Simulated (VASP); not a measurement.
CuSi16 (a cell with a defect), 17 atoms in the cell. The cell holds a defect, 17 atoms: a = 7.679 Å, b = 7.679 Å, c = 7.679 Å, α = 60.00°, β = 60.00°, γ = 60.00°. 

* Program: VASP 6.6.1
* Task: single point
* Functional: PBE
* Dispersion: D3(BJ)
* Potentials or basis: VASP PAW PBE potentials, release 64 (Si, Cu)
* Cutoff: 520 eV
* k mesh: 2 × 2 × 2
* Occupations: gaussian, width 0.05 eV
* Spin: no spin polarisation
* Dipole correction: no
* Charge: 1
* Further INCAR settings: LREAL = Auto; ALGO = Normal; EDIFF = 1e-06; NBANDS = 52; NELECT = 74.0

Potentials or basis: VASP PAW PBE potentials, release 64 (Si, Cu).

Launch:

```sh
$ cat potpaw_PBE.64/Si/POTCAR potpaw_PBE.64/Cu/POTCAR > POTCAR
$ mpirun -np 1 vasp_std > vasp.out
```

Hardware: 1 thread of Intel Xeon 8259CL, on a shared host.

Task: Estimate the wall time of this run.

Result: Wall time 7.9 min on 1 thread of Intel Xeon 8259CL, with other jobs on the host, peak memory 0.49 GiB. Counts: scf iterations 20, k points 8.
